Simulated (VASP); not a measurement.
Wanted: the native input for a VASP 6.6.1 run.

| Quantity | Value |
| --- | --- |
| Task | relaxation of cell and atoms |
| Functional | PBEsol |
| Potentials or basis | VASP PAW PBE potentials, release 64 (Ge_d, Sb, Te) |
| Cutoff | 600 eV |
| k mesh | 4 × 4 × 4 |
| Occupations | fermi-dirac, width 0.05 eV |
| Spin | no spin polarisation |
| Dipole correction | no |
| Further INCAR settings | ALGO = Normal; EDIFF = 1e-06; IBRION = 2; EDIFFG = -0.01; NSW = 100; ISIF = 3 |

The structure of GeSb2Te4 lies in POSCAR:

```
GeSb2Te4
1.0
    7.3207617564      0.0941772175      0.0055852495
    0.0548173343      4.2087375873      0.0351571112
   -2.3090870708      0.0266674565      6.8620601386
Ge Sb Te
1 2 4
Direct
    0.5146801956     -0.0041832980      0.5064008332
    0.0061949811     -0.0024299422      0.0009068566
    0.5082745254      0.4992581175      0.0080747779
    0.7353892944      0.5100445793      0.7237121883
    0.2412656690     -0.0009779722      0.7365748311
    0.2558099250      0.4878468512      0.2779076538
    0.7638986648      0.0137730929      0.2529482955
```

One way to write it, as run:

INCAR

```
SYSTEM = GeSb2Te4
PREC = Accurate ; ENCUT = 600
EDIFF = 1E-6 ; ISMEAR = -1
SIGMA = 0.05 ; LREAL = .False.
LASPH = .True. ; NELM = 80
ALGO = Normal ; ISIF = 3
LWAVE = .False. ; LCHARG = .False.
GGA = PS ; IBRION = 2
NSW = 100 ; EDIFFG = -0.01
```

KPOINTS

```
Automatic mesh
0
Gamma
  4 4 4
  0 0 0
```

Potentials or basis: VASP PAW PBE potentials, release 64 (Ge_d, Sb, Te).

Run with:

```bash
$ cat potpaw_PBE.64/Ge_d/POTCAR potpaw_PBE.64/Sb/POTCAR potpaw_PBE.64/Te/POTCAR > POTCAR
$ mpirun -np 1 vasp_std > vasp.out
```

Results of the run:

| Quantity | Value |
| --- | --- |
| Relaxed volume | 31.16 Å³/atom |
| Relaxed cell | a = 7.502 Å, b = 4.242 Å, c = 7.258 Å, α = 89.91°, β = 109.18°, γ = 90.22° |
| Space group after relaxing (to 0.1 Å) | Pm (No. 6) |
| Energy gained by relaxing | 36.0 meV/atom |
| Ionic steps | 38 |
| Pressure after relaxing | 0.0 GPa |
| Largest force after relaxing | 0.009 eV/Å |
| Band gap on the k mesh | 0.09 eV |

Caveat: the PAW data sets were made with another functional, which shifts forces and pressure a little; spin-orbit coupling is left out, which moves the levels of the heavy elements.

It took 34 min on 1 thread of Intel(R) Xeon(R) 6975P-C (Granite Rapids), on a shared host, peak memory 0.56 GiB.
